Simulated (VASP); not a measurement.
Set up this calculation in VASP 6.6.1, as the native input.

```
Task                   : single point
Functional             : r2SCAN
Potentials or basis    : VASP PAW PBE potentials, release 64 (Cr_pv)
Cutoff                 : 520 eV
k mesh                 : 18 × 18 × 10
Occupations            : gaussian, width 0.1 eV
Spin                   : no spin polarisation
Dipole correction      : no
Further INCAR settings : ALGO = Normal; EDIFF = 1e-06; NBANDS = 19
```

Cr:

```
CELL_PARAMETERS angstrom
2.45591 0.00000 0.00000
-1.22796 2.12688 0.00000
0.00000 0.00000 4.47314
ATOMIC_POSITIONS crystal
Cr 0.33333 0.66667 0.25000
Cr 0.66667 0.33333 0.75000
```

This isn't the form of Cr at room conditions, which is bcc.

One way to write it, as run:

POSCAR

```
Cr
1.0
    2.4559129895      0.0000000000      0.0000000000
   -1.2279564947      2.1268830384      0.0000000000
    0.0000000000      0.0000000000      4.4731404350
Cr
2
Direct
    0.3333333333      0.6666666667      0.2500000000
    0.6666666667      0.3333333333      0.7500000000
```

INCAR.step1

```
ALGO = Normal ; EDIFF = 1E-4
ENCUT = 520 ; GGA = PE
ISMEAR = 0 ; LASPH = T
LCHARG = F ; LREAL = F
LWAVE = T ; NBANDS = 19
NELM = 60 ; PREC = Accurate
SIGMA = 0.1
```

INCAR.step2

```
ALGO = Normal ; EDIFF = 1E-6
ENCUT = 520 ; ISIF = 2
ISMEAR = 0 ; ISTART = 1
LASPH = T ; LCHARG = F
LMIXTAU = T ; LREAL = F
LWAVE = F ; METAGGA = R2SCAN
NBANDS = 19 ; NELM = 60
PREC = Accurate ; SIGMA = 0.1
```

KPOINTS

```
k-points
0
Gamma
  18 18 10
```

Potentials or basis: VASP PAW PBE potentials, release 64 (Cr_pv).

Run with:

```sh
$ cat potpaw_PBE.64/Cr_pv/POTCAR > POTCAR
$ cp INCAR.step1 INCAR
$ mpirun -np 1 vasp_std > vasp.out
$ cp INCAR.step2 INCAR
$ mpirun -np 1 vasp_std > vasp.out
```

It gave:

- Pressure: 0.7 GPa
- Band gap on the k mesh: zero (bands 12 and 13 overlap by 1.51 eV)

Caveat: the PAW data sets were made with another functional, which shifts forces and pressure a little; the run has no spin polarisation.

Wall time 8.6 min on 1 thread of Intel Xeon 8259CL (shared host), peak memory 0.2 GiB.
